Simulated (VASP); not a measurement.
CoO, 2 atoms in the cell. It takes space group Pm-3m (No. 221, cubic). Conventional cell: a = 2.571 Å, b = 2.571 Å, c = 2.571 Å, α = 90.00°, β = 90.00°, γ = 90.00°. Within 2.9 Å of Co (site symmetry m-3m) lie 8 O at 2.23 Å and 6 Co at 2.57 Å. O (site symmetry m-3m) has 8 Co at 2.23 Å and 6 O at 2.57 Å within 2.9 Å. 

| Item | Value |
| --- | --- |
| Program | VASP 6.6.1 |
| Task | single point |
| Functional | PBE |
| Potentials or basis | VASP PAW PBE potentials, release 64 (Co, O) |
| Cutoff | 600 eV |
| k mesh | 7 × 7 × 7 |
| Occupations | gaussian, width 0.05 eV |
| Spin | collinear spin, ferromagnetic start |
| Starting moments | [2.82, 0.35] μB |
| Hubbard terms | Co d U = 4.0 eV, J = 0.7 eV |
| Dipole correction | no |
| LDAUTYPE | 1 |
| Hund's J | 0.7 |
| Further INCAR settings | ALGO = Normal; EDIFF = 1e-06; NBANDS = 18 |

Potentials or basis: VASP PAW PBE potentials, release 64 (Co, O).

Run with:

```sh
$ cat potpaw_PBE.64/Co/POTCAR potpaw_PBE.64/O/POTCAR > POTCAR
$ mpirun -np 1 vasp_std > vasp.out
```

Hardware: 1 thread of Intel Xeon 8481C (shared host).

Estimate the wall time of this run.

Run time: 17 s on 1 thread of Intel Xeon 8481C (shared host), peak memory 0.15 GiB. Counts: scf iterations 17, k points 20.
